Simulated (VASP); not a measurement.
Crystal: Sb2As.

```
Sb As
1.0
     1.74661    1.00840    6.76260
    -1.74661    1.00840    6.76260
     0.00000   -2.01681    6.76260
Sb As
2 1
Direct
  0.74840 0.74840 0.74840
  0.58490 0.58490 0.58490
  0.00000 0.00000 0.00000
```

```yaml
Program: VASP 6.6.1
Task: relaxation of cell and atoms
Functional: PBE
Potentials_or_basis: VASP PAW PBE potentials, release 64 (Sb, As)
Cutoff: 600 eV
k_mesh: 6 × 6 × 6
Occupations: gaussian, width 0.1 eV
Spin: no spin polarisation
```

At the start: pressure 21.5 GPa; volume 23.82 Å³/atom.

How do energy, volume and symmetry change on relaxing?

Over 38 steps the energy falls by 580.8 meV/atom and the volume is 26.72 Å³/atom (+12.2 %); space group R3m (No. 160, to 0.1 Å) before and after.

The path:
| step | energy change (eV) | largest force (eV/Å) | pressure (GPa) | volume (Å³) |
| --- | --- | --- | --- | --- |
| 1 | 0.0000 | 4.3533 | 21.49 | 71.47 |
| 2 | -0.2687 | 1.1207 | -9.08 | 109.70 |
| 3 | -1.2963 | 0.2217 | -1.91 | 87.88 |
| 4 | -1.3028 | 0.3242 | -1.23 | 86.91 |
| 5 | -1.3041 | 0.4095 | -0.69 | 86.20 |
| 6 | -1.3039 | 0.3716 | -0.93 | 86.51 |
| 7 | -1.3255 | 0.4177 | -0.66 | 85.18 |
| 8 | -1.3841 | 0.3783 | 0.25 | 81.25 |
| 9 | -1.3687 | 0.3833 | 3.90 | 73.75 |
| 10 | -1.3879 | 0.2849 | 1.87 | 77.23 |
| 11 | -1.3926 | 0.2632 | 1.06 | 78.99 |
| 12 | -1.4057 | 0.1049 | 0.32 | 79.15 |
| 13 | -1.4108 | 0.1032 | -0.59 | 79.38 |
| 14 | -1.4286 | 0.0988 | -0.23 | 78.57 |
| 15 | -1.4620 | 0.1693 | 1.71 | 76.05 |
| 16 | -1.4762 | 0.1139 | 8.65 | 70.52 |
| 17 | -1.4817 | 0.2574 | 3.07 | 74.84 |
| 18 | -1.5133 | 0.2374 | 5.39 | 72.73 |
| 19 | -1.5158 | 0.2365 | 5.43 | 72.69 |
| 20 | -1.5233 | 0.2316 | 5.59 | 72.57 |
| 21 | -1.5366 | 0.2066 | 5.97 | 72.31 |
| 22 | -1.5398 | 0.0672 | 7.13 | 71.75 |
| 23 | -1.5433 | 0.0834 | 6.81 | 71.91 |
| 24 | -1.5564 | 0.0573 | 6.50 | 72.19 |
| 25 | -1.5924 | 0.0865 | 5.59 | 73.03 |
| 26 | -1.6509 | 0.2213 | 3.99 | 74.70 |
| 27 | -1.7180 | 0.3708 | 1.27 | 78.05 |
| 28 | -1.7196 | 0.5048 | 0.35 | 79.59 |
| 29 | -1.7216 | 0.4596 | 0.68 | 79.02 |
| 30 | -1.7257 | 0.4103 | 0.56 | 79.15 |
| 31 | -1.7350 | 0.2667 | 0.22 | 79.54 |
| 32 | -1.7403 | 0.0692 | -0.34 | 80.32 |
| 33 | -1.7406 | 0.0757 | -0.26 | 80.18 |
| 34 | -1.7417 | 0.0626 | -0.05 | 79.98 |
| 35 | -1.7420 | 0.0548 | 0.13 | 79.80 |
| 36 | -1.7420 | 0.0562 | 0.15 | 79.77 |
| 37 | -1.7423 | 0.0474 | 0.09 | 79.89 |
| 38 | -1.7425 | 0.0284 | -0.08 | 80.16 |

Final structure:
```cif
data_structure
_symmetry_space_group_name_H-M 'P 1'
_symmetry_Int_Tables_number 1
_cell_length_a 6.2364
_cell_length_b 6.2364
_cell_length_c 6.2364
_cell_angle_alpha 37.382
_cell_angle_beta 37.382
_cell_angle_gamma 37.382
_cell_volume 80.16
loop_
_atom_site_label
_atom_site_type_symbol
_atom_site_fract_x
_atom_site_fract_y
_atom_site_fract_z
_atom_site_occupancy
Sb1 Sb 0.77196 0.77196 0.77196 1
Sb2 Sb 0.55864 0.55864 0.55864 1
As1 As 0.00270 0.00270 0.00270 1
```

Caveat: an odd number of electrons without spin polarisation forces a metal; a magnetic or distorted state may lie lower.

The PBE cell relaxation behind this (3 atoms in its input) took 34 min of wall time on one MPI rank of Intel Xeon 8259CL. The command was `mpirun -np 1 vasp_std > vasp.out`. The host was shared with other jobs.
